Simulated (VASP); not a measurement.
Mn: single point with LDA

The system is Mn.

```
Mn
1.0
     3.71369    0.00000    0.00000
    -1.85684    3.21615    0.00000
     0.00000    0.00000    2.33660
Mn
3
Direct
  0.00000 0.00000 0.00000
  0.33333 0.66667 0.50000
  0.66667 0.33333 0.50000
```

This isn't the form of Mn at room conditions, which is a 58-atom cubic cell.

```yaml
Program: VASP 6.6.1
Task: single point
Functional: LDA
Potentials_or_basis: VASP PAW LDA potentials, release 64 (Mn_pv)
Cutoff: 520 eV
k_mesh: 11 × 11 × 15
Occupations: fermi-dirac, width 0.1 eV
Spin: no spin polarisation
Dipole_correction: no
Further_INCAR_settings: ALGO = Normal; EDIFF = 1e-06; NBANDS = 26
```

```
Pressure               : 33.4 GPa
Band gap on the k mesh : zero (an odd number of electrons rules out a gap without spin polarisation)
```

Stress tensor (GPa, compression positive):
```
34.42  0.00  0.00
 0.00 34.42  0.00
 0.00  0.00 31.32
```

Levels at points of the mesh, in eV from the Fermi level:
```
           k point  band 16  band 17  band 18  band 19  band 20  band 21  band 22  band 23
(0.00, 0.00, 0.00)    -2.01    -1.37    -0.71    -0.71    -0.20    -0.20    -0.06    -0.06
```

It took 35 s on 1 thread of Intel(R) Xeon(R) 6975P-C (Granite Rapids), with other jobs on the host, peak memory 0.17 GiB.

Caveat: the cell stands under pressure; the run has no spin polarisation. Spin polarisation is off, so any magnetic state and its effect on volume and gap are missing.
